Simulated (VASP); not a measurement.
# SiO2 (P1) in VASP: further runs, part 3 of 3

VASP 6.6.1. The steps go on from the part before.

## Step 7: Single point, PBEsol

The input, INCAR:

```
  ALGO = Normal
  EDIFF = 1E-6
  ENCUT = 520
  GGA = PS
  ISIF = 2
  ISMEAR = -1
  LASPH = True
  LCHARG = True
  LELF = True
  LREAL = Auto
  LVHAR = True
  LWAVE = False
  NBANDS = 82
  NELM = 80
  PREC = Accurate
  SIGMA = 0.24
```

The input, KPOINTS:

```
k-points
0
Gamma
  2 2 2
```

The input, POSCAR:

```
SiO2
1.0
   -4.2935630000     -4.2935630000      0.0000000000
    4.2935630000     -4.2935630000      0.0000000000
    0.0000000000      0.0000000000      5.4944140000
Si O
8 16
Direct
    0.4830370487      0.4261146279     -0.0111021849
   -0.0266212467      0.4135958876      0.2111053153
    0.4772260242      0.4111969476      0.4799237917
   -0.0219980468      0.4201056325      0.7221880259
   -0.0469773007     -0.0778141604     -0.0158706643
    0.4643346330     -0.0604276681      0.2365675393
   -0.0525088371     -0.0777093523      0.4656183535
    0.4494402435     -0.0810981462      0.7445925990
    0.1518668761      0.3864506006     -0.0144874412
   -0.0615223301      0.1146483701      0.2210608811
    0.7703392264      0.4016710597     -0.0433349216
   -0.0575512692      0.7246662038      0.2164016035
    0.1655967317      0.4173922684      0.4723888662
   -0.0327350501      0.1038647855      0.7063355619
    0.7756145653      0.4086466182      0.4823080314
   -0.0257245556      0.7324569361      0.7227340350
    0.6255294263     -0.0860939970     -0.0212943546
    0.4563575753      0.6213021679      0.2324178702
    0.2528319720     -0.1133673828     -0.0055510924
    0.4821170669      0.2295063564      0.2376959581
    0.6591145862     -0.1040278203      0.4607952732
    0.4762128796      0.5948556013      0.7313427783
    0.2722447534     -0.0520546688      0.4875497187
    0.4785652382      0.2214128452      0.7320889907
```

Launch:

```sh
cat potpaw_PBE.64/Si/POTCAR potpaw_PBE.64/O/POTCAR > POTCAR
mpirun -np 1 vasp_std > vasp.out
```

Run time: 3.6 min. Hardware: 1 thread of Intel Xeon Platinum 8488C (Sapphire Rapids), shared host; peak memory 0.32 GiB.

It converged, with:

| Property | Result |
| --- | --- |
| Free energy | -192.3817 eV |
| Pressure | -14.0 GPa |
| Largest force | 3.417 eV/Å |
| Band gap on the k mesh | 3.93 eV, direct |

Forces in eV/Å, atoms in the order of the input:
```
Si   0.162  0.387 -1.089
Si   1.771  1.162  2.682
Si   1.023 -0.834  1.149
Si   0.595  1.152 -1.020
Si  -1.097  0.005 -2.722
Si  -0.698  2.544  0.564
Si  -0.970  0.284  1.456
Si   0.548  0.703 -1.965
O   -0.236 -2.087 -1.784
O   -1.242  0.061 -0.042
O   -0.287 -1.805  1.920
O   -0.802 -0.359  0.377
O    0.365  0.457 -0.144
O    1.199 -0.124  2.221
O   -0.078 -1.178 -1.193
O   -0.410  1.549  0.272
O   -1.888 -2.496  0.246
O   -2.269  1.369 -0.135
O    1.239 -2.232 -0.545
O    0.422  0.340 -1.232
O    1.393 -0.393  1.830
O    2.080 -0.478 -0.008
O   -1.128  0.859 -1.183
O    0.306  1.114  0.346
```

Stress tensor (GPa, compression positive):
```
-12.94   1.68   0.47
  1.68 -11.06   0.31
  0.47   0.31 -17.97
```

Levels at points of the mesh, in eV from the valence-band top:
| k point | band 60 | band 61 | band 62 | band 63 | band 64 | band 65 | band 66 | band 67 | band 68 | band 69 |
| --- | --- | --- | --- | --- | --- | --- | --- | --- | --- | --- |
| (0.00, 0.00, 0.00) | -1.34 | -1.30 | -0.80 | -0.75 | 0.00 | 3.93 | 5.60 | 5.72 | 5.84 | 6.16 |
| (0.50, 0.00, 0.00) | -1.66 | -1.33 | -1.09 | -0.75 | -0.61 | 5.15 | 5.26 | 6.04 | 6.22 | 6.61 |
| (0.00, 0.50, 0.00) | -1.61 | -1.16 | -1.15 | -0.77 | -0.67 | 5.19 | 5.36 | 6.10 | 6.24 | 6.73 |
| (0.50, 0.50, 0.00) | -1.49 | -1.21 | -0.89 | -0.84 | -0.76 | 5.85 | 6.11 | 6.15 | 6.21 | 7.11 |
| (0.00, 0.00, 0.50) | -1.30 | -1.23 | -1.16 | -0.76 | -0.51 | 5.84 | 5.95 | 6.41 | 6.53 | 6.79 |
| (0.50, 0.00, 0.50) | -1.26 | -1.06 | -0.85 | -0.79 | -0.56 | 6.06 | 6.09 | 6.39 | 6.70 | 7.34 |
| (0.00, 0.50, 0.50) | -1.28 | -1.17 | -0.87 | -0.70 | -0.62 | 6.12 | 6.26 | 6.45 | 6.73 | 7.46 |
| (0.50, 0.50, 0.50) | -1.32 | -1.27 | -1.06 | -1.00 | -0.94 | 6.81 | 6.88 | 6.92 | 7.23 | 7.40 |

Caveat: the k points lie up to 0.57 Å⁻¹ apart; the PAW data sets were made with another functional, which shifts forces and pressure a little. As with any semilocal functional, this PBEsol gap is likely too small.
